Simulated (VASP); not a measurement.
# AlNi (Cmmm) in VASP: further runs, part 2 of 2

VASP 6.6.1.

## 3. Single point, r2SCAN+D3(BJ), collinear spin, ferromagnetic start

This run uses another cell than the first one, of 11.11 Å³/atom.

Input file POSCAR:

```
AlNi
1.0
    1.9035967792     -1.9178303504      0.0000000000
    1.9035967792      1.9178303504      0.0000000000
    0.0000000000      0.0000000000      3.0433193508
Al Ni
1 1
Direct
    0.0000000000      0.0000000000      0.0000000000
    0.5000000000      0.5000000000      0.5000000000
```

Input file INCAR.step1:

```
ALGO = Normal ; EDIFF = 1E-4
ENCUT = 520 ; GGA = PE
ISMEAR = -1 ; ISPIN = 2
LASPH = True ; LCHARG = False
LMAXMIX = 4 ; LREAL = False
LWAVE = True ; MAGMOM = 0 2
NBANDS = 18 ; NELM = 150
PREC = Accurate ; SIGMA = 0.05
```

Input file INCAR.step2:

```
ALGO = Normal ; EDIFF = 1E-7
ENCUT = 520 ; ISIF = 2
ISMEAR = -1 ; ISPIN = 2
ISTART = 1 ; IVDW = 12
LASPH = True ; LCHARG = False
LMAXMIX = 4 ; LMIXTAU = True
LORBIT = 11 ; LREAL = False
LWAVE = False ; MAGMOM = 0 2
METAGGA = R2SCAN ; NBANDS = 18
NELM = 150 ; PREC = Accurate
SIGMA = 0.05 ; VDW_A1 = 0.49484001
VDW_A2 = 5.73083694 ; VDW_S6 = 1.0
VDW_S8 = 0.78981345
```

Input file KPOINTS:

```
k-points
0
Gamma
  10 10 9
```

Potentials or basis: VASP PAW PBE potentials, release 64 (Al, Ni).

Run with:

```
$ cat potpaw_PBE.64/Al/POTCAR potpaw_PBE.64/Ni/POTCAR > POTCAR
$ cp INCAR.step1 INCAR
$ mpirun -np 1 vasp_std > vasp.out
$ cp INCAR.step2 INCAR
$ mpirun -np 1 vasp_std > vasp.out
```

OUTCAR:

```text
EDIFF = 1E-7
   ENCUT = 520
   ISIF = 2
   ISMEAR = -1
   ISPIN = 2
   ISTART = 1
   IVDW = 12
   LASPH = True
   LORBIT = 11
   LREAL = False
   METAGGA = R2SCAN
   NELM = 150
   PREC = Accurate
 IVDW          = 12

 ion  position               nearest neighbor table
   1  0.000  0.000  0.000-   2 2.44   2 2.44   2 2.44   2 2.44   2 2.45   2 2.45   2 2.45   2 2.45

   2  0.500  0.500  0.500-   1 2.44   1 2.44   1 2.44   1 2.44   1 2.45   1 2.45   1 2.45   1 2.45

  LATTYP: Found a base centered orthorhombic cell.
 ALAT       =     3.8071935584
 B/A-ratio  =     1.0074771986
 C/A-ratio  =     0.7993602910

[... 1229 lines left out ...]

 VOLUME and BASIS-vectors are now :
 -----------------------------------------------------------------------------
  energy-cutoff  :      520.00
  volume of cell :       22.22
      direct lattice vectors                 reciprocal lattice vectors
     1.903596779 -1.917830350  0.000000000     0.262660667 -0.260711277  0.000000000
     1.903596779  1.917830350  0.000000000     0.262660667  0.260711277  0.000000000
     0.000000000  0.000000000  3.043319351     0.000000000  0.000000000  0.328588585

 POSITION                                       TOTAL-FORCE (eV/Angst)
 -----------------------------------------------------------------------------------
      0.00000      0.00000      0.00000         0.000000      0.000000      0.000000
      1.90360      0.00000      1.52166        -0.000000      0.000000      0.000000
 -----------------------------------------------------------------------------------
    total drift:                                0.000000      0.000000      0.000000

  FREE ENERGIE OF THE ION-ELECTRON SYSTEM (eV)
  ---------------------------------------------------
  free  energy   TOTEN  =       -20.4275020773 eV

  energy  without entropy=      -20.4200125970  energy(sigma->0) =      -20.42375734

 total charge

# of ion       s       p       d       tot
------------------------------------------
    1        0.394   0.464   0.000   0.858
    2        0.522   0.609   8.515   9.647
--------------------------------------------------
tot          0.916   1.073   8.515  10.505

 magnetization (x)

# of ion       s       p       d       tot
------------------------------------------
    1       -0.000  -0.000   0.000  -0.000
    2       -0.000   0.000  -0.000  -0.000
--------------------------------------------------
tot         -0.000  -0.000  -0.000  -0.000
```

OSZICAR.step1:

```text
N       E                     dE             d eps       ncg     rms          rms(c)
DAV:   1     0.480327219329E+02    0.48033E+02   -0.50669E+03 11446   0.782E+02
DAV:   2    -0.890209759239E+01   -0.56935E+02   -0.50185E+02 12162   0.168E+02
DAV:   3    -0.116282932532E+02   -0.27262E+01   -0.26731E+01 13150   0.373E+01
DAV:   4    -0.116628775918E+02   -0.34584E-01   -0.34557E-01 13052   0.376E+00
DAV:   5    -0.116636062665E+02   -0.72867E-03   -0.72862E-03 13242   0.589E-01    0.150E+01
DAV:   6    -0.140361933395E+02   -0.23726E+01   -0.43626E+01 12794   0.796E+01    0.169E+01
DAV:   7    -0.104196436619E+02    0.36165E+01   -0.13148E+01 12728   0.467E+01    0.148E+00
DAV:   8    -0.104118988876E+02    0.77448E-02   -0.29241E-01 14592   0.521E+00    0.116E+00
DAV:   9    -0.103982885919E+02    0.13610E-01   -0.44068E-02 14346   0.205E+00    0.578E-01
DAV:  10    -0.103982284475E+02    0.60144E-04   -0.93437E-04 14308   0.287E-01
   1 F= -.10398228E+02 E0= -.10394661E+02  d E =-.713529E-02  mag=    -0.0021
```

It took 4.5 min on 1 thread of Intel Xeon Platinum 8488C (Sapphire Rapids), shared host; peak memory 0.22 GiB.

Results:

```yaml
Free_energy: -20.4275 eV
Pressure: 8.2 GPa
Net_moment: 0.00 μB per cell
Valence_electrons_inside_the_program's_atomic_spheres: Al 0.86; Ni 9.65
Dispersion_energy_per_atom: -0.224 eV
```

Stress tensor (GPa, compression positive):
```
12.22  0.00  0.00
 0.00 10.23  0.00
 0.00  0.00  2.17
```

Caveat: three body term missing; the stress differs along the axes, from 2 to 12 GPa; the moments typed at the start vanished in this run; the PAW data sets were made with another functional, which shifts forces and pressure a little.

## 4. Single point, r2SCAN+D3(BJ), collinear spin, ferromagnetic start

This run uses another cell than the first one, of 11.42 Å³/atom.

Input file POSCAR:

```
AlNi
1.0
    1.9213056732     -1.9356716572      0.0000000000
    1.9213056732      1.9356716572      0.0000000000
    0.0000000000      0.0000000000      3.0716309240
Al Ni
1 1
Direct
    0.0000000000      0.0000000000      0.0000000000
    0.5000000000      0.5000000000      0.5000000000
```

Input file INCAR.step1:

```
PREC     = Accurate       # precision mode
ENCUT    = 520            # plane-wave cutoff, eV
ISMEAR   = -1             # smearing method
SIGMA    = 0.05           # smearing width, eV
LREAL    = F              # projectors in reciprocal space
LASPH    = T              # aspherical terms in the spheres
NELM     = 150            # most SCF steps
ISPIN    = 2              # spin polarisation
MAGMOM   = 0 2            # initial moments
LMAXMIX  = 4              # l up to which the mixer works
NBANDS   = 18             # bands
GGA      = PE             # functional
ALGO     = Normal         # electronic algorithm
EDIFF    = 1E-4           # SCF threshold, eV
LWAVE    = T              # write WAVECAR
LCHARG   = F              # write CHGCAR
```

Input file INCAR.step2:

```
PREC     = Accurate       # precision mode
ENCUT    = 520            # plane-wave cutoff, eV
EDIFF    = 1E-7           # SCF threshold, eV
ISMEAR   = -1             # smearing method
SIGMA    = 0.05           # smearing width, eV
LREAL    = F              # projectors in reciprocal space
LASPH    = T              # aspherical terms in the spheres
NELM     = 150            # most SCF steps
ALGO     = Normal         # electronic algorithm
ISIF     = 2              # what is computed and relaxed
LWAVE    = F              # write WAVECAR
LCHARG   = T              # write CHGCAR
ISPIN    = 2              # spin polarisation
MAGMOM   = 0 2            # initial moments
LORBIT   = 11             # projections on sites
LMAXMIX  = 4              # l up to which the mixer works
METAGGA  = R2SCAN         # meta-GGA
LMIXTAU  = T            
IVDW     = 12             # dispersion correction
LELF     = T              # ELF
LVHAR    = T            
NBANDS   = 18             # bands
VDW_S6   = 1.0          
VDW_S8   = 0.78981345   
VDW_A1   = 0.49484001   
VDW_A2   = 5.73083694   
ISTART   = 1
```

Input file KPOINTS:

```
Automatic mesh
0
Gamma
  10 10 9
```

Run with:

```
$ cat potpaw_PBE.64/Al/POTCAR potpaw_PBE.64/Ni/POTCAR > POTCAR
$ cp INCAR.step1 INCAR
$ mpirun -np 1 vasp_std > vasp.out
$ cp INCAR.step2 INCAR
$ mpirun -np 1 vasp_std > vasp.out
```

Run time: 4.1 min. Hardware: 1 thread of Intel Xeon Platinum 8488C (Sapphire Rapids), shared host; peak memory 0.23 GiB.

It converged, with:

- Free energy: -20.4483 eV
- Pressure: 2.5 GPa
- Net moment: 0.00 μB per cell
- Valence electrons inside the program's atomic spheres: Al 0.84; Ni 9.59
- Dispersion energy per atom: -0.218 eV

Stress tensor (GPa, compression positive):
```
 6.20  0.00  0.00
 0.00  4.34  0.00
 0.00  0.00 -3.14
```

Levels at points of the mesh, in eV from the Fermi level:
Spin up:
```csv
k point,band 5,band 6,band 7,band 8,band 9,band 10
"(0.00, 0.00, 0.00)",-1.75,-1.50,3.21,7.51,7.69,7.73
"(0.50, 0.00, 0.00)",-2.27,-1.63,-0.35,8.29,8.33,10.21
"(0.50, 0.50, 0.00)",-2.63,-2.55,-0.86,2.40,3.71,11.93
```
Spin down:
```
           k point  band 4  band 5  band 6  band 7  band 8  band 9  band 10  band 11
(0.00, 0.00, 0.00)   -1.77   -1.75   -1.50    3.21    7.51    7.69     7.73     9.07
(0.50, 0.00, 0.00)   -2.95   -2.27   -1.63   -0.35    8.29    8.33    10.21    12.43
(0.50, 0.50, 0.00)   -2.63   -2.63   -2.55   -0.87    2.40    3.71    11.93    14.49
```

Caveat: three body term missing; the stress differs along the axes, from -3 to 6 GPa; the moments typed at the start vanished in this run; the PAW data sets were made with another functional, which shifts forces and pressure a little.

## 5. Single point, r2SCAN+D3(BJ), collinear spin, ferromagnetic start

This run uses another cell than the first one, of 11.74 Å³/atom.

Input file POSCAR:

```
AlNi
1.0
    1.9386940000     -1.9531900000      0.0000000000
    1.9386940000      1.9531900000      0.0000000000
    0.0000000000      0.0000000000      3.0994300000
Al Ni
1 1
Direct
    0.0000000000      0.0000000000      0.0000000000
    0.5000000000      0.5000000000      0.5000000000
```

Input file INCAR.step1:

```
SYSTEM = AlNi
ALGO = Normal
EDIFF = 1E-4
ENCUT = 520
GGA = PE
ISMEAR = -1
ISPIN = 2
LASPH = .TRUE.
LCHARG = .FALSE.
LMAXMIX = 4
LREAL = .FALSE.
LWAVE = .TRUE.
MAGMOM = 0 2
NBANDS = 18
NELM = 150
PREC = Accurate
SIGMA = 0.05
```

Input file INCAR.step2:

```
SYSTEM = AlNi
ALGO = Normal
EDIFF = 1E-6
ENCUT = 520
ISIF = 2
ISMEAR = -1
ISPIN = 2
ISTART = 1
IVDW = 12
LASPH = .TRUE.
LCHARG = .TRUE.
LELF = .TRUE.
LMAXMIX = 4
LMIXTAU = .TRUE.
LORBIT = 11
LREAL = .FALSE.
LVHAR = .TRUE.
LWAVE = .FALSE.
MAGMOM = 0 2
METAGGA = R2SCAN
NBANDS = 18
NELM = 150
PREC = Accurate
SIGMA = 0.05
VDW_A1 = 0.49484001
VDW_A2 = 5.73083694
VDW_S6 = 1.0
VDW_S8 = 0.78981345
```

Input file KPOINTS:

```
k-points
0
G
  10 10 9
  0 0 0
```

Potentials or basis: VASP PAW PBE potentials, release 64 (Al, Ni).

Run with:

```
$ cat potpaw_PBE.64/Al/POTCAR potpaw_PBE.64/Ni/POTCAR > POTCAR
$ cp INCAR.step1 INCAR
$ mpirun -np 1 vasp_std > vasp.out
$ cp INCAR.step2 INCAR
$ mpirun -np 1 vasp_std > vasp.out
```

OUTCAR:

```text
SYSTEM = AlNi
   EDIFF = 1E-6
   ENCUT = 520
   ISIF = 2
   ISMEAR = -1
   ISPIN = 2
   ISTART = 1
   IVDW = 12
   LASPH = .TRUE.
   LORBIT = 11
   LREAL = .FALSE.
   METAGGA = R2SCAN
   NELM = 150
   PREC = Accurate
 IVDW          = 12

 ion  position               nearest neighbor table
   1  0.000  0.000  0.000-   2 2.48   2 2.48   2 2.48   2 2.48   2 2.49   2 2.49   2 2.49   2 2.49

   2  0.500  0.500  0.500-   1 2.48   1 2.48   1 2.48   1 2.48   1 2.49   1 2.49   1 2.49   1 2.49

  LATTYP: Found a base centered orthorhombic cell.
 ALAT       =     3.8773880000
 B/A-ratio  =     1.0074771986
 C/A-ratio  =     0.7993602910

  Lattice vectors:

 A1 = (   1.9386940000,  -1.9531900000,   0.0000000000)
 A2 = (   1.9386940000,   1.9531900000,   0.0000000000)
 A3 = (   0.0000000000,   0.0000000000,   3.0994300000)

Analysis of symmetry for initial positions (statically):
=====================================================================
 Subroutine PRICEL returns:
 Original cell was already a primitive cell.

 Routine SETGRP: Setting up the symmetry group for a
 base centered orthorhombic supercell.

 Subroutine GETGRP returns: Found  8 space group operations
 (whereof  8 operations were pure point group operations)
 out of a pool of  8 trial point group operations.

The static configuration has the point symmetry D_2h.

Analysis of symmetry for dynamics (positions and initial velocities):
=====================================================================
 Subroutine PRICEL returns:
 Original cell was already a primitive cell.

 Routine SETGRP: Setting up the symmetry group for a
 base centered orthorhombic supercell.

 Subroutine GETGRP returns: Found  8 space group operations
 (whereof  8 operations were pure point group operations)
 out of a pool of  8 trial point group operations.

The dynamic configuration has the point symmetry D_2h.

Analysis of structural, dynamic, and magnetic symmetry:
=====================================================================
 Subroutine PRICEL returns:
 Original cell was already a primitive cell.

 Routine SETGRP: Setting up the symmetry group for a
 base centered orthorhombic supercell.

 Subroutine GETGRP returns: Found  8 space group operations
 (whereof  8 operations were pure point group operations)
 out of a pool of  8 trial point group operations.

The overall configuration has the point symmetry D_2h.

 Subroutine INISYM returns: Found  8 space group operations
 (whereof  8 operations are pure point group operations),
 and found     1 'primitive' translations

----------------------------------------------------------------------------------------

                                     Primitive cell

  volume of cell :      23.4728

  direct lattice vectors                    reciprocal lattice vectors
     1.938694000 -1.953190000  0.000000000     0.257905580 -0.255991481  0.000000000
     1.938694000  1.953190000  0.000000000     0.257905580  0.255991481  0.000000000
     0.000000000  0.000000000  3.099430000     0.000000000  0.000000000  0.322639969

  length of vectors
     2.751996657  2.751996657  3.099430000     0.363382617  0.363382617  0.322639969

  position of ions in fractional coordinates (direct lattice)
     0.000000000  0.000000000  0.000000000
     0.500000000  0.500000000  0.500000000

[... 68 lines left out ...]
   ISTART =      1    job   : 0-new  1-cont  2-samecut
   ICHARG =      0    charge: 1-file 2-atom 10-const
   ISPIN  =      2    spin polarized calculation?
   LNONCOLLINEAR =      F non collinear calculations
   LSORBIT =      F    spin-orbit coupling
   LASPH  =      T    aspherical Exc in radial PAW
   ENCUT  =  520.0 eV  38.22 Ry    6.18 a.u.   5.12  5.12  5.76*2*pi/ulx,y,z
   NELM   =    150;   NELMIN=  2; NELMDL=  0     # of ELM steps
   EDIFF  = 0.1E-05   stopping-criterion for ELM
   LREAL  =      F    real-space projection
   EDIFFG = 0.1E-04   stopping-criterion for IOM
   NSW    =      0    number of steps for IOM
   IBRION =     -1    ionic relax: 0-MD 1-quasi-New 2-CG
   NFREE  =      0    steps in history (QN), initial steepest desc. (CG)
   ISIF   =      2    stress and relaxation
   ISYM   =      2    0-nonsym 1-usesym 2-fastsym
   POTIM  = 0.5000    time-step for ionic-motion
   TEBEG  =    0.0;   TEEND  =   0.0 temperature during run
   PSTRESS=    0.0 pullay stress
   NELECT =      13.0000    total number of electrons
   NUPDOWN=      -1.0000    fix difference up-down
   EMIN   =  10.00;   EMAX   =-10.00  energy-range for DOS
   EFERMI =   0.00;   METHOD = LEGACY
   ISMEAR =    -1;   SIGMA  =   0.05  broadening in eV -4-tet -1-fermi 0-gaus
   EFERMI_NEDOS =   21; number of points for ismear=-14 and -15
   IALGO  =     38    algorithm
   IMIX   =      4    mixing-type and parameters
     AMIX     =   0.40;   BMIX     =  1.00
     AMIX_MAG =   1.60;   BMIX_MAG =  1.00
  volume/ion in A,a.u.               =      11.74        79.20
  Fermi-wavevector in a.u.,A,eV,Ry     =   1.344417  2.540580 24.591957  1.807458
  Thomas-Fermi vector in A             =   2.472413
   LORBIT       =     11    0 simple, 1 ext, 2 COOP (PROOUT), +10 PAW based schemes
   METAGGA = R2SCAN    functional components
   LHFCALC =     F    Hartree Fock is set to
   AEXX    =    0.0000 exact exchange contribution
   IVDW    =    12    specifies the selected vdW correction
   LEPSILON=     F    determine dielectric tensor
   LRPA    =     F    only Hartree local field effects (RPA)
 spin polarized calculation
  energy-cutoff  :      520.00
  volume of cell :       23.47
 maximum number of plane-waves:       646
   NGX = 11   NGY = 11   NGZ = 11

 number of electron      13.0000022 magnetization       0.0000134

 Free energy of the ion-electron system (eV)
  ---------------------------------------------------
  ext. energy  EPLUGINS =         0.00000000
  ---------------------------------------------------
  free energy    TOTEN  =       -20.02387762 eV

  energy without entropy =      -20.01647377  energy(sigma->0) =      -20.02017569

 E-fermi :  10.1372     XC(G=0): -13.1105

 val. band max:       10.1325769926   @ k =   0.4000   0.2000   0.1111
 cond. band min:      10.1447117670   @ k =  -0.4000   0.2000   0.1111
 fundamental gap:      0.0121347745
 Fermi energy:        10.1372269016

 spin component 1

 k-point     1 :       0.0000    0.0000    0.0000
  band No.  band energies     occupation
      1      -1.7332      1.00000
      2       6.5704      1.00000
      3       6.7725      1.00000
      4       8.4302      1.00000
      5       8.4496      1.00000
      6       8.6948      1.00000
[... 493 lines left out ...]
     17      34.6246      0.00000
     18      35.6436      0.00000

 [... further k-points ...]

 spin component 2

 k-point     1 :       0.0000    0.0000    0.0000
  band No.  band energies     occupation
      1      -1.7332      1.00000
      2       6.5704      1.00000
      3       6.7725      1.00000
      4       8.4302      1.00000
      5       8.4496      1.00000
      6       8.6948      1.00000
[... 493 lines left out ...]
     17      34.6246      0.00000
     18      35.6436      0.00000

 [... further k-points ...]

------------------------ aborting loop because EDIFF is reached ----------------------------------------

 Edisp (eV)   -0.42443

 E8    (eV) :    -0.1470

  FORCE on cell =-STRESS in cart. coord.  units (eV):
  Direction    XX          YY          ZZ          XY          YZ          ZX
  --------------------------------------------------------------------------------------
  -------------------------------------------------------------------------------------
  Total       0.16391    -0.09102    -1.10840     0.00000     0.00000     0.00000
  in kB      11.18768    -6.21269   -75.65557     0.00000     0.00000     0.00000
  external pressure =      -23.56 kB  Pullay stress =        0.00 kB

 VOLUME and BASIS-vectors are now :
 -----------------------------------------------------------------------------
  energy-cutoff  :      520.00
  volume of cell :       23.47
      direct lattice vectors                 reciprocal lattice vectors
     1.938694000 -1.953190000  0.000000000     0.257905580 -0.255991481  0.000000000
     1.938694000  1.953190000  0.000000000     0.257905580  0.255991481  0.000000000
     0.000000000  0.000000000  3.099430000     0.000000000  0.000000000  0.322639969

 POSITION                                       TOTAL-FORCE (eV/Angst)
 -----------------------------------------------------------------------------------
      0.00000      0.00000      0.00000        -0.000000      0.000000      0.000000
      1.93869      0.00000      1.54971         0.000000     -0.000000      0.000000
 -----------------------------------------------------------------------------------
    total drift:                                0.000000      0.000000      0.000000

  FREE ENERGIE OF THE ION-ELECTRON SYSTEM (eV)
  ---------------------------------------------------
  free  energy   TOTEN  =       -20.4483038496 eV

  energy  without entropy=      -20.4408999997  energy(sigma->0) =      -20.44460192

 total charge

# of ion       s       p       d       tot
------------------------------------------
    1        0.386   0.437   0.000   0.823
    2        0.497   0.557   8.487   9.541
--------------------------------------------------
tot          0.883   0.994   8.487  10.364

 magnetization (x)

# of ion       s       p       d       tot
------------------------------------------
    1        0.000   0.000   0.000   0.000
    2        0.000  -0.000   0.000   0.000
--------------------------------------------------
tot          0.000   0.000   0.000   0.000
```

Wall time 3.9 min (1 thread of Intel Xeon Platinum 8488C (Sapphire Rapids), shared host); peak memory 0.23 GiB.

Results:

| Quantity | Value |
| --- | --- |
| Free energy | -20.4483 eV |
| Pressure | -2.4 GPa |
| Net moment | 0.00 μB per cell |
| Valence electrons inside the program's atomic spheres | Al 0.82; Ni 9.54 |
| Dispersion energy per atom | -0.212 eV |

Stress tensor (GPa, compression positive):
```
 1.12  0.00  0.00
 0.00 -0.62  0.00
 0.00  0.00 -7.57
```

Caveat: three body term missing; the stress differs along the axes, from -8 to 1 GPa; the moments typed at the start vanished in this run; the PAW data sets were made with another functional, which shifts forces and pressure a little.
